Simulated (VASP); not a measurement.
A run of VASP 6.6.1 is set up as follows.

INCAR

```
  ALGO = Normal
  EDIFF = 1E-6
  ENCUT = 500
  GGA = PE
  GGA_COMPAT = False
  ISIF = 2
  ISMEAR = -1
  LASPH = True
  LCHARG = True
  LELF = True
  LREAL = False
  LVHAR = True
  LWAVE = False
  NBANDS = 16
  NELM = 120
  PREC = Accurate
  SIGMA = 0.05
```

File KPOINTS:

```
k-points
0
Gamma
  5 5 4
```

File POSCAR:

```
Te
1.0
    4.5036236657      0.0000000000      0.0000000000
   -2.2518118328      3.9002525036      0.0000000000
    0.0000000000      0.0000000000      5.9900014796
Te
3
Direct
    0.2677853572      0.0000000000      0.3333333333
    0.0000000000      0.2677853572      0.6666666667
    0.7322146428      0.7322146428      0.0000000000
```

Potentials or basis: VASP PAW PBE potentials, release 64 (Te).

The run is started by

```bash
$ cat potpaw_PBE.64/Te/POTCAR > POTCAR
$ mpirun -np 1 vasp_std > vasp.out
```

(1) Predict the band gap on the k mesh.

(2) Predict the pressure.

Answers

(1) 0.59 eV (least direct gap 0.75 eV).

(2) 0.0 GPa.

Caveat: spin-orbit coupling is left out, which moves the levels of the heavy elements.

Cost: the PBE single point behind this (3 atoms in its input) took 43 s of wall time on one MPI rank of Intel Xeon 8259CL. The host was shared with other jobs.
